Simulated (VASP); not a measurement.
# S (Fd-3m) in VASP: a series of runs

S is run at these levels: r2SCAN; tasks: single point, relaxation of cell and atoms.

All numbers are computed with VASP 6.6.1; they aren't measurements. Logs are shortened: lines on timing, memory, paths and dates and some standing lists are left out, and cuts for length are marked.

### Step 1. The cell of the first run

The structure is cubic, space group Fd-3m (No. 227). Conventional cell: a = 4.764 Å, b = 4.764 Å, c = 4.764 Å, α = 90.00°, β = 90.00°, γ = 90.00°. Within 2.7 Å of S (site symmetry -43m) lie 4 S at 2.06 Å.

This isn't the form of S at room conditions, which is orthorhombic, of S8 rings.

### Step 2. Single point, r2SCAN

POSCAR

```
S
1.0
    0.0000000000      2.3822358173      2.3822358173
    2.3822358173      0.0000000000      2.3822358173
    2.3822358173      2.3822358173      0.0000000000
S
2
Direct
    0.0000000000      0.0000000000      0.0000000000
    0.2500000000      0.2500000000      0.2500000000
```

INCAR.step1

```
PREC = Accurate
ENCUT = 550
ISMEAR = -1
SIGMA = 0.05
LREAL = False
LASPH = True
NELM = 120
NBANDS = 13
GGA = PE
ALGO = Normal
EDIFF = 1E-5
LWAVE = True
LCHARG = False
GGA_COMPAT = False
```

INCAR.step2

```
PREC = Accurate
ENCUT = 550
EDIFF = 1E-6
ISMEAR = -1
SIGMA = 0.05
LREAL = False
LASPH = True
NELM = 120
ALGO = Normal
ISIF = 2
LWAVE = False
LCHARG = False
METAGGA = R2SCAN
LMIXTAU = True
NBANDS = 13
ISTART = 1
GGA_COMPAT = False
```

KPOINTS

```
Automatic mesh
0
Gamma
  7 7 7
```

Potentials or basis: VASP PAW PBE potentials, release 64 (S).

Command:

```sh
$ cat potpaw_PBE.64/S/POTCAR > POTCAR
$ cp INCAR.step1 INCAR
$ mpirun -np 1 vasp_std > vasp.out
$ cp INCAR.step2 INCAR
$ mpirun -np 1 vasp_std > vasp.out
```

OUTCAR:

```text
PREC = Accurate
   ENCUT = 550
   EDIFF = 1E-6
   ISMEAR = -1
   LREAL = False
   LASPH = True
   NELM = 120
   ISIF = 2
   METAGGA = R2SCAN
   ISTART = 1

 ion  position               nearest neighbor table
   1  0.000  0.000  0.000-   2 2.06   2 2.06   2 2.06   2 2.06
   2  0.250  0.250  0.250-   1 2.06   1 2.06   1 2.06   1 2.06

  LATTYP: Found a face centered cubic cell.
 ALAT       =     4.7644716346

  Lattice vectors:

 A1 = (   0.0000000000,   2.3822358173,   2.3822358173)
 A2 = (   2.3822358173,   0.0000000000,   2.3822358173)
 A3 = (   2.3822358173,   2.3822358173,   0.0000000000)

Analysis of symmetry for initial positions (statically):
=====================================================================
 Subroutine PRICEL returns:
 Original cell was already a primitive cell.

 Routine SETGRP: Setting up the symmetry group for a
 face centered cubic supercell.

 Subroutine GETGRP returns: Found 48 space group operations
 (whereof 24 operations were pure point group operations)
 out of a pool of 48 trial point group operations.

The static configuration has the point symmetry T_d .
 The point group associated with its full space group is O_h .

Analysis of symmetry for dynamics (positions and initial velocities):
=====================================================================
 Subroutine PRICEL returns:
 Original cell was already a primitive cell.

 Routine SETGRP: Setting up the symmetry group for a
 face centered cubic supercell.

 Subroutine GETGRP returns: Found 48 space group operations
 (whereof 24 operations were pure point group operations)
 out of a pool of 48 trial point group operations.

The dynamic configuration has the point symmetry T_d .
 The point group associated with its full space group is O_h .

 Subroutine INISYM returns: Found 48 space group operations
 (whereof 24 operations are pure point group operations),
 and found     1 'primitive' translations

----------------------------------------------------------------------------------------

                                     Primitive cell

  volume of cell :      27.0386

  direct lattice vectors                    reciprocal lattice vectors
     0.000000000  2.382235817  2.382235817    -0.209886862  0.209886862  0.209886862
[... 80 lines left out ...]
   NELM   =    120;   NELMIN=  2; NELMDL=  0     # of ELM steps
   EDIFF  = 0.1E-05   stopping-criterion for ELM
   LREAL  =      F    real-space projection
[... 7 lines left out ...]
   TEBEG  =    0.0;   TEEND  =   0.0 temperature during run
   PSTRESS=    0.0 pullay stress
   NELECT =      12.0000    total number of electrons
   NUPDOWN=      -1.0000    fix difference up-down
   EMIN   =  10.00;   EMAX   =-10.00  energy-range for DOS
   EFERMI =   0.00;   METHOD = LEGACY
   ISMEAR =    -1;   SIGMA  =   0.05  broadening in eV -4-tet -1-fermi 0-gaus
   EFERMI_NEDOS =   21; number of points for ismear=-14 and -15
   IALGO  =     38    algorithm
   IMIX   =      4    mixing-type and parameters
     AMIX     =   0.40;   BMIX     =  1.00
     AMIX_MAG =   1.60;   BMIX_MAG =  1.00
  volume/ion in A,a.u.               =      13.52        91.23
  Fermi-wavevector in a.u.,A,eV,Ry     =   1.248745  2.359786 21.216443  1.559365
  Thomas-Fermi vector in A             =   2.382818
   LORBIT       =      0    0 simple, 1 ext, 2 COOP (PROOUT), +10 PAW based schemes
   METAGGA = R2SCAN    functional components
   LHFCALC =     F    Hartree Fock is set to
   AEXX    =    0.0000 exact exchange contribution
   IVDW    =     0    specifies the selected vdW correction
   LEPSILON=     F    determine dielectric tensor
   LRPA    =     F    only Hartree local field effects (RPA)
 non-spin polarized calculation
  energy-cutoff  :      550.00
  volume of cell :       27.04
 maximum number of plane-waves:       821
 NGX is ok and might be reduce to    28

 number of electron      12.0000002 magnetization

 Free energy of the ion-electron system (eV)
  ---------------------------------------------------
  ext. energy  EPLUGINS =         0.00000000
  ---------------------------------------------------
  free energy    TOTEN  =       -11.10704416 eV

  energy without entropy =      -11.09873257  energy(sigma->0) =      -11.10288837

 E-fermi :  10.6176     XC(G=0): -12.2022

 val. band max:       10.5047988143   @ k =  -0.2857   0.1429   0.0000
 cond. band min:      10.6708494879   @ k =  -0.2857   0.1429   0.0000
 fundamental gap:      0.1660506736
 Fermi energy:        10.6176277138

 k-point     1 :       0.0000    0.0000    0.0000
  band No.  band energies     occupation
      1     -11.5990      2.00000
      2       4.1014      2.00000
      3       4.1014      2.00000
      4       4.1014      2.00000
      5       5.7225      2.00000
      6       8.5774      2.00000
      7       8.5774      2.00000
      8       8.5774      2.00000
      9      17.5040      0.00000
     10      17.5040      0.00000
     11      17.9701      0.00000
     12      22.6996      0.00000
     13      22.6996      0.00000
[... 290 lines left out ...]
  band No.  band energies     occupation
      1      -7.2375      2.00000
      2      -5.8098      2.00000
      3      -0.1751      2.00000
      4       0.9330      2.00000
      5       9.2727      2.00000
      6      11.8451      0.00000
      7      12.6756      0.00000
      8      12.9115      0.00000
      9      16.9565      0.00000
     10      19.1272      0.00000
     11      22.4633      0.00000
     12      24.8953      0.00000
     13      27.3994      0.00000

------------------------ aborting loop because EDIFF is reached ----------------------------------------

  FORCE on cell =-STRESS in cart. coord.  units (eV):
  Direction    XX          YY          ZZ          XY          YZ          ZX
  --------------------------------------------------------------------------------------
  -------------------------------------------------------------------------------------
  Total       10.0315736     10.0315736     10.0315736      0.0000000      0.0000000      0.0000000
  in kB      594.4227203    594.4227203    594.4227203      0.0000000      0.0000000      0.0000000
  external PRESSURE =     594.4227203 kB  Pullay stress =       0.0000000 kB

 VOLUME and BASIS-vectors are now :
 -----------------------------------------------------------------------------
  energy-cutoff  :      550.00
  volume of cell :       27.04
      direct lattice vectors                 reciprocal lattice vectors
     0.000000000  2.382235817  2.382235817    -0.209886862  0.209886862  0.209886862
     2.382235817  0.000000000  2.382235817     0.209886862 -0.209886862  0.209886862
     2.382235817  2.382235817  0.000000000     0.209886862  0.209886862 -0.209886862

 POSITION                                       TOTAL-FORCE (eV/Angst)
 -----------------------------------------------------------------------------------
      0.00000      0.00000      0.00000        -0.000000     -0.000000     -0.000000
      1.19112      1.19112      1.19112         0.000000      0.000000      0.000000
 -----------------------------------------------------------------------------------
    total drift:                                0.000000      0.000000      0.000000

  FREE ENERGIE OF THE ION-ELECTRON SYSTEM (eV)
  ---------------------------------------------------
  free  energy   TOTEN  =       -11.1070441643 eV

  energy  without entropy=      -11.0987325706  energy(sigma->0) =      -11.10288837
```

It took 44 s on 1 thread of Intel Xeon 8481C, shared host; peak memory 0.15 GiB.

What came out:

```yaml
Free_energy: -11.1070 eV
Pressure: 59.4 GPa
Band_gap_on_the_k_mesh: zero (bands 6 and 7 overlap by 3.58 eV)
```

Caveat: the cell stands under pressure; the PAW data sets were made with another functional, which shifts forces and pressure a little.

### Step 3. Single point, r2SCAN

This run uses another cell than the first one, of 15.18 Å³/atom.

POSCAR

```
S
1.0
    0.0000000000      2.4760486601      2.4760486601
    2.4760486601      0.0000000000      2.4760486601
    2.4760486601      2.4760486601      0.0000000000
S
2
Direct
    0.0000000000      0.0000000000      0.0000000000
    0.2500000000      0.2500000000      0.2500000000
```

INCAR.step1

```
PREC     = Accurate       # precision mode
ENCUT    = 550            # plane-wave cutoff, eV
ISMEAR   = -1             # smearing method
SIGMA    = 0.05           # smearing width, eV
LREAL    = False          # projectors in reciprocal space
LASPH    = True           # aspherical terms in the spheres
NELM     = 120            # most SCF steps
NBANDS   = 13             # bands
GGA      = PE             # functional
ALGO     = Normal         # electronic algorithm
EDIFF    = 1E-5           # SCF threshold, eV
LWAVE    = True           # write WAVECAR
LCHARG   = False          # write CHGCAR
GGA_COMPAT= False
```

INCAR.step2

```
PREC     = Accurate       # precision mode
ENCUT    = 550            # plane-wave cutoff, eV
EDIFF    = 1E-6           # SCF threshold, eV
ISMEAR   = -1             # smearing method
SIGMA    = 0.05           # smearing width, eV
LREAL    = False          # projectors in reciprocal space
LASPH    = True           # aspherical terms in the spheres
NELM     = 120            # most SCF steps
ALGO     = Normal         # electronic algorithm
ISIF     = 2              # what is computed and relaxed
LWAVE    = False          # write WAVECAR
LCHARG   = True           # write CHGCAR
METAGGA  = R2SCAN         # meta-GGA
LMIXTAU  = True         
LELF     = True           # ELF
LVHAR    = True         
NBANDS   = 13             # bands
ISTART   = 1            
GGA_COMPAT= False
```

KPOINTS is that of step 2.

Potentials or basis: VASP PAW PBE potentials, release 64 (S).

Command:

```sh
$ cat potpaw_PBE.64/S/POTCAR > POTCAR
$ cp INCAR.step1 INCAR
$ mpirun -np 1 vasp_std > vasp.out
$ cp INCAR.step2 INCAR
$ mpirun -np 1 vasp_std > vasp.out
```

It took 43 s on 1 thread of Intel Xeon (Emerald Rapids), shared host; peak memory 0.15 GiB.

Results (log left out):

| Item | Value |
| --- | --- |
| Free energy | -12.1217 eV |
| Pressure | 39.6 GPa |
| Band gap on the k mesh | zero (bands 6 and 7 overlap by 3.19 eV) |

Levels at points of the mesh, in eV from the Fermi level:
```csv
k point,band 4,band 5,band 6,band 7,band 8,band 9
"(0.00, 0.00, 0.00)",-6.11,-6.11,-1.89,-1.89,-1.89,6.86
```

Caveat: the cell stands under pressure; the PAW data sets were made with another functional, which shifts forces and pressure a little.

### Step 4. Single point, r2SCAN

This run uses another cell than the first one, of 23.88 Å³/atom.

POSCAR

```
S
1.0
    0.0000000000      2.8796530897      2.8796530897
    2.8796530897      0.0000000000      2.8796530897
    2.8796530897      2.8796530897      0.0000000000
S
2
Direct
    0.0000000000      0.0000000000      0.0000000000
    0.2500000000      0.2500000000      0.2500000000
```

INCAR.step1

```
SYSTEM = S
  ALGO = Normal
  EDIFF = 1E-5
  ENCUT = 550
  GGA = PE
  GGA_COMPAT = .FALSE.
  ISMEAR = -1
  LASPH = .TRUE.
  LCHARG = .FALSE.
  LREAL = .FALSE.
  LWAVE = .TRUE.
  NBANDS = 13
  NELM = 120
  PREC = Accurate
  SIGMA = 0.05
```

INCAR.step2

```
SYSTEM = S
  ALGO = Normal
  EDIFF = 1E-6
  ENCUT = 550
  GGA_COMPAT = .FALSE.
  ISIF = 2
  ISMEAR = -1
  ISTART = 1
  LASPH = .TRUE.
  LCHARG = .FALSE.
  LMIXTAU = .TRUE.
  LREAL = .FALSE.
  LWAVE = .FALSE.
  METAGGA = R2SCAN
  NBANDS = 13
  NELM = 120
  PREC = Accurate
  SIGMA = 0.05
```

KPOINTS

```
k-points
0
G
  7 7 7
  0 0 0
```

Command:

```sh
$ cat potpaw_PBE.64/S/POTCAR > POTCAR
$ cp INCAR.step1 INCAR
$ mpirun -np 1 vasp_std > vasp.out
$ cp INCAR.step2 INCAR
$ mpirun -np 1 vasp_std > vasp.out
```

It took 79 s on 1 thread of Intel Xeon 8481C, shared host; peak memory 0.17 GiB.

Results (log left out):

```
Free energy            : -13.7418 eV
Pressure               : -0.2 GPa
Band gap on the k mesh : zero (bands 6 and 7 overlap by 1.28 eV)
```

Levels at points of the mesh, in eV from the Fermi level:
| k point | band 2 | band 3 | band 4 | band 5 | band 6 | band 7 | band 8 | band 9 | band 10 | band 11 |
| --- | --- | --- | --- | --- | --- | --- | --- | --- | --- | --- |
| (0.00, 0.00, 0.00) | -9.44 | -4.17 | -4.17 | -4.17 | -1.04 | -1.04 | -1.04 | 5.89 | 8.24 | 8.24 |

Caveat: the PAW data sets were made with another functional, which shifts forces and pressure a little.

[end of part 1 of 2]

The gap in the log of VASP goes by the Fermi energy; the results here count the filled bands.